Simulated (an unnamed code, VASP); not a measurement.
# One calculation of WSe2, two programs

```
W Se
1.0
     3.24978    0.00000    0.00000
    -1.62489    2.81439    0.00000
     0.00000    0.00000   12.82270
W Se
2 4
Direct
  0.66667 0.33333 0.75000
  0.33333 0.66667 0.25000
  0.33333 0.66667 0.87999
  0.66667 0.33333 0.37999
  0.33333 0.66667 0.62001
  0.66667 0.33333 0.12001
```

Alike in both runs: functional LDA; k mesh 9 × 9 × 2; occupations gaussian, width 0.02 eV; no spin polarisation.

The unnamed code relaxed the structure, and its values are those at the end. VASP's run is a single point on that final structure, the one shown.

|  | VASP | unnamed code |
| --- | --- | --- |
| version | VASP 6.6.1 | unnamed code |
| potentials or method | VASP PAW LDA potentials, release 64 (W_sv, Se) | scalar-relativistic, plane waves, PAW |
| plane-wave cutoff (eV) | 520 | 600 |
| valence electrons in the cell | 52 | 92 |

The unnamed code gave:

- gap on the k mesh at the Fermi level (eV): 0.99
- least direct gap on the mesh (eV): 1.62
- pressure (GPa): 0.0
- rms of the force components (eV/Å): 0.000

**Question.** What did VASP give for the same quantities?

**Answer.** gap on the k mesh at the Fermi level (eV): 0.98; least direct gap on the mesh (eV): 1.62; pressure (GPa): 0.8; rms of the force components (eV/Å): 0.049.

The unnamed code warns that its potentials were made for another functional, while VASP's fit it. LDA's correlation is that of Perdew and Zunger in VASP and of Perdew and Wang (1992) in the unnamed code. VASP's potentials hold 52 valence electrons a cell and the unnamed code's 92, so a difference there can come from the potentials and not from the codes.

Neither program's run includes spin-orbit coupling.

Run times:

- unnamed code: 73 s of wall time on 4 threads of an Intel Xeon Platinum 8259CL (Skylake/Cascade Lake), started by `dft run input.yaml --threads 4 --pin off --max-ram 12288MiB --backend cpu --events-out ev --progress --plain --runs-dir out`.

Each time is that of a single run on a shared host, so it is rough. The unnamed code's time covers its whole relaxation, of 8 steps. The unnamed code was a development build.
